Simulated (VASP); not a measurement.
A run of VASP 6.6.1:

Contents of INCAR:

```
SYSTEM = ZrO2
ALGO = Normal
EDIFF = 1E-6
ENCUT = 600
GGA = PS
GGA_COMPAT = .FALSE.
ISIF = 2
ISMEAR = -1
LASPH = .TRUE.
LCHARG = .TRUE.
LELF = .TRUE.
LREAL = .FALSE.
LVHAR = .TRUE.
LWAVE = .FALSE.
NBANDS = 33
NELM = 120
PREC = Accurate
SIGMA = 0.05
```

File KPOINTS:

```
k-points
0
G
  9 9 9
  0 0 0
```

POSCAR

```
ZrO2
1.0
   -2.0208979526      2.0208979526      5.3812909834
    2.0208979526     -2.0208979526      5.3812909834
    2.0208979526      2.0208979526     -5.3812909834
Zr O
2 4
Direct
    0.7500000000      0.2500000000      0.5000000000
    0.0000000000      0.0000000000      0.0000000000
    0.5483924700      0.0483924700      0.5000000000
    0.9516075300      0.4516075300      0.5000000000
    0.2016075300      0.2016075300      0.0000000000
    0.7983924700      0.7983924700      0.0000000000
```

Potentials or basis: VASP PAW PBE potentials, release 64 (Zr_sv, O).

The run is started by

```sh
$ cat potpaw_PBE.64/Zr_sv/POTCAR potpaw_PBE.64/O/POTCAR > POTCAR
$ mpirun -np 1 vasp_std > vasp.out
```

Hardware: 1 thread of Oxide Virtual Turin-like Processor, with other jobs on the host.

Q: Estimate the wall time of this run.

A: It took 16 min on 1 thread of Oxide Virtual Turin-like Processor, on a shared host, peak memory 0.45 GiB. Counts: scf iterations 15, k points 75.
